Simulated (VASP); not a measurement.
# Mo16H3S32N in VASP: single point with PBE+D3(BJ)

Aim: the single point of Mo16H3S32N with PBE+D3(BJ).

Program: VASP 6.6.1. These are calculated values, not measurements. Logs are shortened: lines on timing, memory, paths and dates and some standing lists are left out, and cuts for length are marked.

### 1 The cell of the first run

The cell holds a slab with vacuum, 52 atoms: a = 12.640 Å, b = 12.640 Å, c = 18.630 Å, α = 90.00°, β = 90.00°, γ = 120.00°.

### 2 Single point, PBE+D3(BJ)

INCAR

```
SYSTEM = Mo16H3S32N
PREC     = Accurate       ! precision mode
ENCUT    = 520            ! plane-wave cutoff, eV
EDIFF    = 1E-6           ! SCF threshold, eV
ISMEAR   = 0              ! smearing method
SIGMA    = 0.03           ! smearing width, eV
LREAL    = Auto         
LASPH    = .True.         ! aspherical terms in the spheres
NELM     = 120            ! most SCF steps
ALGO     = Normal         ! electronic algorithm
ISIF     = 2              ! what is computed and relaxed
LWAVE    = .False.        ! write WAVECAR
LCHARG   = .False.        ! write CHGCAR
GGA      = PE             ! functional
IVDW     = 12             ! dispersion correction
NBANDS   = 244            ! bands
GGA_COMPAT= .False.      
NELMDL   = -8
```

KPOINTS

```
regular mesh
0
Gamma
  1 1 1
  0 0 0
```

POSCAR

```
Mo16H3S32N
1.0
   12.6400000000      0.0000000000      0.0000000000
   -6.3200000000     10.9465611038      0.0000000000
    0.0000000000      0.0000000000     18.6300000000
Mo S N H
16 32 1 3
Direct
   -0.0102474800     -0.0036671600      0.2187016100
   -0.0102142100      0.2464041900      0.2186330700
   -0.0102174300      0.4963907400      0.2188785300
   -0.0102349300      0.7463851100      0.2189484500
    0.2397728400     -0.0035781400      0.2189089400
    0.2396644400      0.2463386700      0.2183979800
    0.2397828600      0.4963853000      0.2188614100
    0.2398059900      0.7464193200      0.2189589700
    0.4898118300     -0.0035947500      0.2189312300
    0.4899250200      0.2465946000      0.2190939300
    0.4898699900      0.4963222500      0.2191284600
    0.4897910300      0.7463932300      0.2189518900
    0.7397663200     -0.0036597000      0.2187160600
    0.7398191700      0.2463835800      0.2184705500
    0.7395963800      0.4962625800      0.2191698200
    0.7397266300      0.7462611600      0.2186815700
    0.1564472400      0.0799642700      0.3026304000
    0.1564128800      0.0794402800      0.1347336700
    0.1564347900      0.3295368600      0.3025918300
    0.1564696200      0.3299806000      0.1346894500
    0.1564303200      0.5796490300      0.3028173100
    0.1565095700      0.5798455600      0.1349986300
    0.1564501200      0.8297834100      0.3028604100
    0.1564616100      0.8297022100      0.1350387200
    0.4064840400      0.0798109200      0.3029291400
    0.4065650300      0.0799311900      0.1350981900
    0.4056297300      0.3293390300      0.3026013000
    0.4068041700      0.3299235400      0.1349104600
    0.4063942800      0.5796723200      0.3029262000
    0.4066105700      0.5796766100      0.1350868900
    0.4065103000      0.8297655500      0.3028660800
    0.4064358900      0.8297142100      0.1350472600
    0.6566820300      0.0799299500      0.3026478600
    0.6562226600      0.0794737200      0.1347897300
    0.6568099800      0.3293901300      0.3027459600
    0.6563198700      0.3299192900      0.1349204400
    0.6565777900      0.5799945800      0.3029563200
    0.6563044300      0.5794079500      0.1350238700
    0.6565983000      0.8297285600      0.3027313300
    0.6562616100      0.8295704000      0.1348724900
    0.9064862900      0.0797691600      0.3025612900
    0.9064086300      0.0796442800      0.1347693100
    0.9063119200      0.3295397500      0.3026138800
    0.9066378700      0.3299564400      0.1347303100
    0.9064583500      0.5796824400      0.3029454000
    0.9062090600      0.5796494800      0.1351096100
    0.9063131200      0.8297427000      0.3027351600
    0.9064760300      0.8295627900      0.1348585700
    0.5586188800      0.3920868700      0.4507337200
    0.5081685900      0.4286092600      0.4700125900
    0.5063783900      0.2995985800      0.4567130300
    0.6320587600      0.4204538900      0.4840760100
```

Potentials or basis: VASP PAW PBE potentials, release 64 (Mo_sv, S, N, H).

Command:

```console
cat potpaw_PBE.64/Mo_sv/POTCAR potpaw_PBE.64/S/POTCAR potpaw_PBE.64/N/POTCAR potpaw_PBE.64/H/POTCAR > POTCAR
mpirun -np 1 vasp_gam > vasp.out
```

OUTCAR:

```text
SYSTEM = Mo16H3S32N
   PREC = Accurate
   ENCUT = 520
   EDIFF = 1E-6
   ISMEAR = 0
   LREAL = Auto
   LASPH = .True.
   NELM = 120
   ISIF = 2
   GGA = PE
   IVDW = 12
   NELMDL = -8
 IVDW          = 12

 ion  position               nearest neighbor table
   1  0.990  0.996  0.219-  41 2.40  48 2.40  42 2.40  17 2.40  18 2.40  47 2.40   4 3.16   6 3.16
                             5 3.16  13 3.16  16 3.16   2 3.16
   2  0.990  0.246  0.219-  41 2.40  44 2.40  42 2.40  43 2.40  19 2.40  20 2.40   6 3.16  14 3.16
                             3 3.16   7 3.16  13 3.16   1 3.16
   3  0.990  0.496  0.219-  43 2.40  46 2.40  22 2.40  21 2.40  44 2.40  45 2.40  14 3.16   2 3.16
                             7 3.16   4 3.16   8 3.16  15 3.16
   4  0.990  0.746  0.219-  47 2.40  46 2.40  23 2.40  24 2.40  48 2.40  45 2.40   1 3.16  16 3.16
                             3 3.16   5 3.16   8 3.16  15 3.16
   5  0.240  0.996  0.219-  17 2.40  26 2.40  24 2.40  23 2.40  18 2.40  25 2.40   6 3.16   1 3.16
                             8 3.16   4 3.16   9 3.16  10 3.16
   6  0.240  0.246  0.218-  27 2.40  28 2.40  18 2.40  20 2.40  19 2.40  17 2.40   2 3.16   1 3.16
                             5 3.16   7 3.16  11 3.16  10 3.16
   7  0.240  0.496  0.219-  19 2.40  30 2.40  22 2.40  21 2.40  20 2.40  29 2.40   6 3.16   2 3.16
                             3 3.16  12 3.16   8 3.16  11 3.16
   8  0.240  0.746  0.219-  32 2.40  24 2.40  22 2.40  21 2.40  31 2.40  23 2.40   9 3.16  12 3.16
                             5 3.16   7 3.16   4 3.16   3 3.16
   9  0.490  0.996  0.219-  33 2.40  32 2.40  26 2.40  31 2.40  34 2.40  25 2.40  13 3.16  14 3.16
[... 46 lines left out ...]
  48  0.906  0.830  0.135-  16 2.40   1 2.40   4 2.40
  49  0.559  0.392  0.451-  50 1.02  51 1.02  52 1.02
  50  0.508  0.429  0.470-  49 1.02
  51  0.506  0.300  0.457-  49 1.02
  52  0.632  0.420  0.484-  49 1.02

  LATTYP: Found a hexagonal cell.
 ALAT       =    12.6400000000
 C/A-ratio  =     1.4738924051

  Lattice vectors:

 A1 = (  12.6400000000,   0.0000000000,   0.0000000000)
 A2 = (  -6.3200000000,  10.9465611038,   0.0000000000)
 A3 = (   0.0000000000,   0.0000000000,  18.6300000000)

Analysis of symmetry for initial positions (statically):
=====================================================================
 Subroutine PRICEL returns:
 Original cell was already a primitive cell.

 Routine SETGRP: Setting up the symmetry group for a
 hexagonal supercell.

 Subroutine GETGRP returns: Found  1 space group operations
 (whereof  1 operations were pure point group operations)
 out of a pool of 24 trial point group operations.

The static configuration has the point symmetry C_1 .

Analysis of symmetry for dynamics (positions and initial velocities):
=====================================================================
 Subroutine PRICEL returns:
 Original cell was already a primitive cell.

[... 197 lines left out ...]
   EFERMI =   0.00;   METHOD = LEGACY
   ISMEAR =     0;   SIGMA  =   0.03  broadening in eV -4-tet -1-fermi 0-gaus
   EFERMI_NEDOS =   21; number of points for ismear=-14 and -15
   IALGO  =     38    algorithm
   IMIX   =      4    mixing-type and parameters
     AMIX     =   0.40;   BMIX     =  1.00
     AMIX_MAG =   1.60;   BMIX_MAG =  1.00
  volume/ion in A,a.u.               =      49.57       334.53
  Fermi-wavevector in a.u.,A,eV,Ry     =   0.896983  1.695052 10.946956  0.804579
  Thomas-Fermi vector in A             =   2.019510
   LORBIT       =      0    0 simple, 1 ext, 2 COOP (PROOUT), +10 PAW based schemes
   GGA     = PE    functional components
   LHFCALC =     F    Hartree Fock is set to
   AEXX    =    0.0000 exact exchange contribution
   IVDW    =    12    specifies the selected vdW correction
   LEPSILON=     F    determine dielectric tensor
   LRPA    =     F    only Hartree local field effects (RPA)
 non-spin polarized calculation
 Gauss-broadening in eV      SIGMA  =   0.03
  energy-cutoff  :      520.00
  volume of cell :     2577.73
 maximum number of plane-waves:     34712
 NGX is ok and might be reduce to    96
   NGX = 47   NGY = 47   NGZ = 69

 number of electron     423.9999998 magnetization

 Free energy of the ion-electron system (eV)
  ---------------------------------------------------
  ext. energy  EPLUGINS =         0.00000000
  ---------------------------------------------------
  free energy    TOTEN  =      -370.04994280 eV

  energy without entropy =     -370.04994280  energy(sigma->0) =     -370.04994280

 E-fermi :  -1.3508     XC(G=0):  -4.2549

 val. band max:       -1.5147603658   @ k =   0.0000   0.0000   0.0000
 cond. band min:       0.6869789680   @ k =   0.0000   0.0000   0.0000
 fundamental gap:      2.2017393338
 Fermi energy:        -1.3507606318

 k-point     1 :       0.0000    0.0000    0.0000
  band No.  band energies     occupation
      1     -62.3128      2.00000
      2     -62.2953      2.00000
      3     -62.2947      2.00000
      4     -62.2938      2.00000
      5     -62.2904      2.00000
      6     -62.2883      2.00000
[... 216 lines left out ...]
    223       0.7447      0.00000
    224       0.7746      0.00000
 [bands above 224 left out]

------------------------ aborting loop because EDIFF is reached ----------------------------------------

 Edisp (eV)  -15.48724

 E8    (eV) :    -6.6608

  FORCE on cell =-STRESS in cart. coord.  units (eV):
  Direction    XX          YY          ZZ          XY          YZ          ZX
  --------------------------------------------------------------------------------------
  -------------------------------------------------------------------------------------
  Total      -4.74524    -4.81900    -1.29139    -0.01842     0.06054     0.02770
  in kB      -2.94939    -2.99523    -0.80266    -0.01145     0.03763     0.01722
  external pressure =       -2.25 kB  Pullay stress =        0.00 kB

 VOLUME and BASIS-vectors are now :
 -----------------------------------------------------------------------------
  energy-cutoff  :      520.00
  volume of cell :     2577.73
      direct lattice vectors                 reciprocal lattice vectors
    12.640000000  0.000000000  0.000000000     0.079113924  0.045676445  0.000000000
    -6.320000000 10.946561104  0.000000000     0.000000000  0.091352891  0.000000000
     0.000000000  0.000000000 18.630000000     0.000000000  0.000000000  0.053676865

 POSITION                                       TOTAL-FORCE (eV/Angst)
 -----------------------------------------------------------------------------------
      6.21365     10.90642      4.07441         0.001519      0.001176      0.002164
     10.95362      2.69728      4.07313         0.002872      0.000376      0.002022
      9.37366      5.43377      4.07771         0.000378     -0.000723      0.000684
      7.79348      8.17035      4.07901         0.000658      0.000441      0.000659
     -3.26666     10.90739      4.07827        -0.000168     -0.001435      0.001021
      1.47250      2.69656      4.06875        -0.000816      0.000460      0.005651
[... 44 lines left out ...]
      4.50716      3.27957      8.50856         0.005141     -0.003762     -0.017206
      5.33195      4.60252      9.01834         0.013341      0.010161     -0.020907
 -----------------------------------------------------------------------------------
    total drift:                               -0.012229      0.017302     -0.022755

  FREE ENERGIE OF THE ION-ELECTRON SYSTEM (eV)
  ---------------------------------------------------
  free  energy   TOTEN  =      -385.5371794686 eV

  energy  without entropy=     -385.5371794686  energy(sigma->0) =     -385.53717947
```

It took 66 min on 1 thread of Intel Xeon 8259CL, shared host; peak memory 2.1 GiB.

Results:

```
Free energy                : -385.5372 eV
Largest force              : 0.058 eV/Å
Band gap on the k mesh     : 2.20 eV
Dispersion energy per atom : -0.298 eV
```

Forces on the atoms (eV/Å):
```
Mo   0.002  0.001  0.002
Mo   0.003  0.000  0.002
Mo   0.000 -0.001  0.001
Mo   0.001  0.000  0.001
Mo   0.000 -0.001  0.001
Mo  -0.001  0.000  0.006
Mo   0.000 -0.001  0.001
Mo   0.000 -0.001  0.000
Mo   0.001  0.001  0.000
Mo   0.002 -0.001 -0.001
Mo   0.000  0.001 -0.004
Mo   0.002 -0.001  0.000
Mo   0.001 -0.001  0.001
Mo  -0.003  0.000  0.001
Mo  -0.001 -0.002  0.000
Mo  -0.002  0.001  0.003
S   -0.001 -0.002 -0.017
S   -0.001 -0.003  0.013
S   -0.003  0.000 -0.017
S   -0.002 -0.001  0.013
S   -0.001  0.001 -0.014
S   -0.002  0.000  0.013
S    0.000  0.000 -0.015
S   -0.001 -0.001  0.014
S    0.001  0.000 -0.012
S    0.000  0.000  0.014
S   -0.002 -0.001 -0.017
S   -0.001 -0.002  0.014
S    0.000  0.000 -0.012
S   -0.002  0.000  0.014
S    0.000  0.001 -0.013
S   -0.001  0.000  0.012
S    0.001  0.001 -0.013
S    0.000  0.000  0.011
S    0.003  0.001 -0.015
S    0.001  0.001  0.015
S    0.002 -0.002 -0.010
S    0.002  0.000  0.014
S    0.002  0.001 -0.013
S    0.000  0.000  0.012
S   -0.001 -0.001 -0.015
S   -0.001 -0.001  0.012
S   -0.002  0.001 -0.015
S   -0.002  0.000  0.012
S    0.001 -0.001 -0.013
S    0.001  0.000  0.014
S    0.000  0.000 -0.015
S    0.001 -0.001  0.013
N   -0.011 -0.002  0.057
H   -0.003  0.010 -0.019
H    0.005 -0.004 -0.017
H    0.013  0.010 -0.021
```

Levels at points of the mesh, in eV from the valence-band top:
| k point | band 210 | band 211 | band 212 | band 213 | band 214 | band 215 |
| --- | --- | --- | --- | --- | --- | --- |
| (0.00, 0.00, 0.00) | -0.47 | -0.44 | 0.00 | 2.20 | 2.20 | 2.20 |

Caveat: the k points lie up to 0.57 Å⁻¹ apart; there is no dipole correction, which matters where the two faces differ.
